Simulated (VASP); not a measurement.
A run of VASP 6.6.1:

INCAR

```
  PREC = Accurate
  ENCUT = 500
  EDIFF = 1E-6
  ISMEAR = 0
  SIGMA = 0.1
  LREAL = False
  LASPH = True
  NELM = 120
  ALGO = Normal
  ISIF = 2
  LWAVE = False
  LCHARG = False
  GGA = PE
  NBANDS = 48
  GGA_COMPAT = False
```

File KPOINTS:

```
Automatic mesh
0
Gamma
  8 8 8
```

File POSCAR:

```
HfZrGe4
1.0
    4.9128035733      0.0000000000      0.0000000000
    0.0000000000      4.9128035733      0.0000000000
    0.0000000000      0.0000000000      5.5236107448
Zr Hf Ge
1 1 4
Direct
    0.5000000000      0.5000000000      0.5000000000
    0.0000000000      0.0000000000      0.0000000000
    0.5000000000      0.0000000000      0.7547542277
    0.0000000000      0.5000000000      0.2452457723
    0.5000000000      0.0000000000      0.2452457723
    0.0000000000      0.5000000000      0.7547542277
```

Potentials or basis: VASP PAW PBE potentials, release 64 (Zr_sv, Hf_pv, Ge_d).

Command:

```console
$ cat potpaw_PBE.64/Zr_sv/POTCAR potpaw_PBE.64/Hf_pv/POTCAR potpaw_PBE.64/Ge_d/POTCAR > POTCAR
$ mpirun -np 1 vasp_std > vasp.out
```

Hardware: 1 thread of Oxide Virtual Turin-like Processor (shared host).

**Question.** How long does it take, and how much memory?

**Answer.** It took 9.1 min on 1 thread of Oxide Virtual Turin-like Processor, on a shared host, peak memory 0.47 GiB. Counts: scf iterations 16, k points 75.
